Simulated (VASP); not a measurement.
# TaC (Fm-3m) in VASP: elastic constants with PBEsol

Aim: the elastic constants of TaC with PBEsol.

Program: VASP 6.6.1. These are calculated values, not measurements. Logs are shortened: lines on timing, memory, paths and dates and some standing lists are left out, and cuts for length are marked.

### 1 The cell of the first run

It takes space group Fm-3m (No. 225, cubic). Conventional cell: a = 4.432 Å, b = 4.432 Å, c = 4.432 Å, α = 90.00°, β = 90.00°, γ = 90.00°. Within 2.9 Å of Ta (site symmetry m-3m) lie 6 C at 2.22 Å. C (site symmetry m-3m) has 6 Ta at 2.22 Å within 2.9 Å.

### 2 Elastic constants, PBEsol

Contents of INCAR:

```
SYSTEM = TaC
  PREC = Accurate
  ENCUT = 600
  EDIFF = 1E-8
  ISMEAR = -1
  SIGMA = 0.08
  LREAL = .False.
  LASPH = .True.
  NELM = 120
  ALGO = Normal
  ISIF = 3
  LWAVE = .False.
  LCHARG = .False.
  GGA = PS
  IBRION = 6
  NFREE = 2
  POTIM = 0.015
  NSW = 1
  GGA_COMPAT = .False.
```

Contents of KPOINTS:

```
Automatic mesh
0
Gamma
  18 18 18
  0 0 0
```

Contents of POSCAR:

```
TaC
1.0
    0.0000000000      2.2158633514      2.2158633514
    2.2158633514      0.0000000000      2.2158633514
    2.2158633514      2.2158633514      0.0000000000
Ta C
1 1
Direct
    0.0000000000      0.0000000000      0.0000000000
    0.5000000000      0.5000000000      0.5000000000
```

Potentials or basis: VASP PAW PBE potentials, release 64 (Ta_pv, C).

The run is started by

```bash
> cat potpaw_PBE.64/Ta_pv/POTCAR potpaw_PBE.64/C/POTCAR > POTCAR
> mpirun -np 1 vasp_std > vasp.out
```

OUTCAR:

```text
SYSTEM = TaC
   PREC = Accurate
   ENCUT = 600
   EDIFF = 1E-8
   ISMEAR = -1
   LREAL = .False.
   LASPH = .True.
   NELM = 120
   ISIF = 3
   GGA = PS
   IBRION = 6
   NFREE = 2
   POTIM = 0.015
   NSW = 1

 ion  position               nearest neighbor table
   1  0.000  0.000  0.000-   2 2.22   2 2.22   2 2.22   2 2.22   2 2.22   2 2.22
   2  0.500  0.500  0.500-   1 2.22   1 2.22   1 2.22   1 2.22   1 2.22   1 2.22

  LATTYP: Found a face centered cubic cell.
 ALAT       =     4.4317267028

  Lattice vectors:

 A1 = (   0.0000000000,   2.2158633514,   2.2158633514)
 A2 = (   2.2158633514,   0.0000000000,   2.2158633514)
 A3 = (   2.2158633514,   2.2158633514,   0.0000000000)

Analysis of symmetry for initial positions (statically):
=====================================================================
 Subroutine PRICEL returns:
 Original cell was already a primitive cell.

 Routine SETGRP: Setting up the symmetry group for a
 face centered cubic supercell.

 Subroutine GETGRP returns: Found 48 space group operations
 (whereof 48 operations were pure point group operations)
 out of a pool of 48 trial point group operations.

The static configuration has the point symmetry O_h .

Analysis of symmetry for dynamics (positions and initial velocities):
=====================================================================
 Subroutine PRICEL returns:
 Original cell was already a primitive cell.

 Routine SETGRP: Setting up the symmetry group for a
 face centered cubic supercell.

 Subroutine GETGRP returns: Found 48 space group operations
 (whereof 48 operations were pure point group operations)
 out of a pool of 48 trial point group operations.

The dynamic configuration has the point symmetry O_h .

 Subroutine INISYM returns: Found 48 space group operations
 (whereof 48 operations are pure point group operations),
 and found     1 'primitive' translations

----------------------------------------------------------------------------------------

                                     Primitive cell

  volume of cell :      21.7600

  direct lattice vectors                    reciprocal lattice vectors
     0.000000000  2.215863351  2.215863351    -0.225645683  0.225645683  0.225645683
     2.215863351  0.000000000  2.215863351     0.225645683 -0.225645683  0.225645683
     2.215863351  2.215863351  0.000000000     0.225645683  0.225645683 -0.225645683

  length of vectors
     3.133704004  3.133704004  3.133704004     0.390829788  0.390829788  0.390829788

  position of ions in fractional coordinates (direct lattice)
     0.000000000  0.000000000  0.000000000
     0.500000000  0.500000000  0.500000000

  ion indices of the primitive-cell ions
   primitive index   ion index
                 1           1
                 2           2

----------------------------------------------------------------------------------------

 KPOINTS: Automatic mesh

Automatic generation of k-mesh.
 Grid dimensions read from file:
 generate k-points for:   18   18   18

 Generating k-lattice:

  Cartesian coordinates                     Fractional coordinates (reciprocal lattice)
    -0.012535871  0.012535871  0.012535871     0.055555556  0.000000000  0.000000000
     0.012535871 -0.012535871  0.012535871     0.000000000  0.055555556  0.000000000
     0.012535871  0.012535871 -0.012535871     0.000000000  0.000000000  0.055555556
[... 111 lines left out ...]
  Direction    XX          YY          ZZ          XY          YZ          ZX
  --------------------------------------------------------------------------------------
  -------------------------------------------------------------------------------------
  Total        0.3766164      0.3766164      0.3766164     -0.0000000     -0.0000000      0.0000000
  in kB       27.7300689     27.7300689     27.7300689     -0.0000000     -0.0000000      0.0000000
  external PRESSURE =      27.7300689 kB  Pullay stress =       0.0000000 kB
[... 89 lines left out ...]
  FREE ENERGIE OF THE ION-ELECTRON SYSTEM (eV)
  ---------------------------------------------------
  free  energy   TOTEN  =       -23.5082148384 eV

  energy  without entropy=      -23.4933669678  energy(sigma->0) =      -23.50079090

[... ionic steps 4 to 14 ...]

--------------------------------------- Ionic step       15  -------------------------------------------

 number of electron      15.0000000 magnetization

------------------------ aborting loop because EDIFF is reached ----------------------------------------
[... 67 lines left out ...]
--------------------------------------- Ionic step       17  -------------------------------------------

 number of electron      14.9999999 magnetization

 Free energy of the ion-electron system (eV)
  ---------------------------------------------------
  ext. energy  EPLUGINS =         0.00000000
  ---------------------------------------------------
  free energy    TOTEN  =       -23.52499376 eV

  energy without entropy =      -23.50937435  energy(sigma->0) =      -23.51718406

 E-fermi :   8.3900     XC(G=0): -13.4087

 val. band max:        8.3834677993   @ k =   0.2222   0.1111   0.4444
 cond. band min:       8.4051660197   @ k =   0.0556   0.0556   0.0000
 fundamental gap:      0.0216982204
 Fermi energy:         8.3899570050

 k-point     1 :       0.0000    0.0000    0.0000
  band No.  band energies     occupation
      1     -26.5454      2.00000
      2     -26.5451      2.00000
      3     -26.5451      2.00000
      4      -6.4973      2.00000
      5       7.0010      2.00000
      6       7.0010      2.00000
      7       7.0135      2.00000
      8       7.9343      1.99330
      9       7.9671      1.98992
     10       7.9671      1.98992
     11       9.0796      0.00036
[... 309 lines left out ...]
 k-point    24 :      -0.2222    0.0556    0.0000
  band No.  band energies     occupation
      1     -26.9202      2.00000
      2     -26.6104      2.00000
      3     -26.5734      2.00000
      4      -4.8942      2.00000
      5       3.1875      2.00000
      6       4.1662      2.00000
      7       4.4651      2.00000
      8       8.3803      1.06012
      9       9.0308      0.00066
     10       9.7332      0.00000
     11      13.2916      0.00000

 [... further k-points ...]

------------------------ aborting loop because EDIFF is reached ----------------------------------------

  FORCE on cell =-STRESS in cart. coord.  units (eV):
  Direction    XX          YY          ZZ          XY          YZ          ZX
  --------------------------------------------------------------------------------------
  -------------------------------------------------------------------------------------
  Total        0.3914637      0.3759729      0.3759729     -0.0000000      0.0000000      0.0000000
  in kB       28.8232641     27.6826883     27.6826883     -0.0000000      0.0000000      0.0000000
  external PRESSURE =      28.0628802 kB  Pullay stress =       0.0000000 kB
[... 17 lines left out ...]
  FREE ENERGIE OF THE ION-ELECTRON SYSTEM (eV)
  ---------------------------------------------------
  free  energy   TOTEN  =       -23.5249937609 eV

  energy  without entropy=      -23.5093743509  energy(sigma->0) =      -23.51718406

 INTERNAL STRAIN TENSORS FROM STRAINED CELLS
 ============================================

 INTERNAL STRAIN TENSOR FOR ION    1 for displacements in x,y,z  (eV/Angst):
          X           Y           Z          XY          YZ          ZX
  --------------------------------------------------------------------------------
  x     0.00000     0.00000    -0.00000     0.00000     0.00000     0.00000
  y    -0.00000     0.00000     0.00000    -0.00000     0.00000    -0.00000
  z     0.00000     0.00000     0.00000     0.00000     0.00000     0.00000

 INTERNAL STRAIN TENSORS FROM DISPLACED ATOMS
 ============================================

 INTERNAL STRAIN TENSOR FOR ION    1 for displacements in x,y,z  (eV/Angst):
          X           Y           Z          XY          YZ          ZX
  --------------------------------------------------------------------------------
  x     0.00000     0.00000     0.00000     0.00000     0.00000     0.00000
  y     0.00000     0.00000     0.00000     0.00000     0.00000     0.00000
  z     0.00000     0.00000     0.00000     0.00000     0.00000     0.00000

 INTERNAL STRAIN TENSOR FOR ION    2 for displacements in x,y,z  (eV/Angst):
          X           Y           Z          XY          YZ          ZX
  --------------------------------------------------------------------------------
  x     0.00000     0.00000     0.00000     0.00000     0.00000     0.00000
  y     0.00000     0.00000     0.00000     0.00000     0.00000     0.00000
  z     0.00000     0.00000     0.00000     0.00000     0.00000     0.00000

 Eigenvectors and eigenvalues of the dynamical matrix
 ----------------------------------------------------

   1 f  =   17.054824 THz   107.158617 2PiTHz  568.887680 cm-1    70.533051 meV
             X         Y         Z           dx          dy          dz
      0.000000  0.000000  0.000000     0.176415    0.176415    0.000000
      2.215863  2.215863  2.215863    -0.684747   -0.684747   -0.000000
[... 21 lines left out ...]
   6 f/i=    0.000070 THz     0.000440 2PiTHz    0.002337 cm-1     0.000290 meV
             X         Y         Z           dx          dy          dz
      0.000000  0.000000  0.000000     0.922763    0.286568    0.064362
      2.215863  2.215863  2.215863     0.237736    0.073830    0.016582

--------------------------------------------------------------------------------------------------------

 ELASTIC MODULI CONTR FROM IONIC RELAXATION (kBar)
 Direction    XX          YY          ZZ          XY          YZ          ZX
 --------------------------------------------------------------------------------
 XX           0.0000      0.0000      0.0000      0.0000      0.0000      0.0000
 YY           0.0000      0.0000      0.0000      0.0000      0.0000      0.0000
 ZZ           0.0000      0.0000      0.0000      0.0000      0.0000      0.0000
 XY           0.0000      0.0000      0.0000      0.0000      0.0000      0.0000
 YZ           0.0000      0.0000      0.0000      0.0000      0.0000      0.0000
 ZX           0.0000      0.0000      0.0000      0.0000      0.0000      0.0000
 --------------------------------------------------------------------------------

 TOTAL ELASTIC MODULI (kBar)
 Direction    XX          YY          ZZ          XY          YZ          ZX
 --------------------------------------------------------------------------------
 XX        7871.0168   1371.6373   1371.6373     -0.0000      0.0000     -0.0000
 YY        1371.6373   7871.0168   1371.6373      0.0000     -0.0000      0.0000
 ZZ        1371.6373   1371.6373   7871.0168      0.0000     -0.0000      0.0000
 XY          -0.0000      0.0000      0.0000   1756.2164      0.0000     -0.0000
 YZ           0.0000     -0.0000     -0.0000      0.0000   1756.2164     -0.0000
 ZX          -0.0000      0.0000      0.0000     -0.0000     -0.0000   1756.2164
 --------------------------------------------------------------------------------
```

Wall time 30 min (1 thread of Intel Xeon Platinum 8559C (Emerald Rapids), shared host); peak memory 0.92 GiB.

What came out:

* Elastic constants C11, C12, C44: 790, 140, 176 GPa
* Voigt bulk modulus: 357 GPa
* Highest phonon frequency at Γ: 569 cm⁻¹

Phonon frequencies in cm⁻¹ (negative: imaginary):
| q point | frequencies |
| --- | --- |
| (0.000, 0.000, 0.000) | 0 0 0 569 569 569 |

Elastic tensor in Voigt notation (GPa, in the Cartesian axes of the cell as first typed):
```
790 140 140   0   0   0
140 790 140   0   0   0
140 140 790   0   0   0
  0   0   0 176   0   0
  0   0   0   0 176   0
  0   0   0   0   0 176
```

Clamped-ion elastic tensor (GPa):
```
790 140 140   0   0   0
140 790 140   0   0   0
140 140 790   0   0   0
  0   0   0 176   0   0
  0   0   0   0 176   0
  0   0   0   0   0 176
```

Note on the elastic constants: the cell is under a pressure of 2.8 GPa, the mean of the first three numbers on the first "in kB" line of OUTCAR. By the convention of its IBRION = 6 tables, VASP leaves the pressure out of the nine constants of the upper-left block (C11, C12, …, C33). The slopes of stress against strain, which give the moduli and decide stability, include it. So 2.8 GPa was added to those nine, and the others, such as C44, are unchanged. That makes C11 790 GPa in place of 787, and the Voigt bulk modulus 357 GPa in place of 354. The table in the OUTCAR excerpt is as VASP printed it.

Caveat: the cell is under stress, which shifts elastic constants; the PAW data sets were made with another functional, which shifts forces and pressure a little; spin-orbit coupling is left out, which moves the levels of the heavy elements.
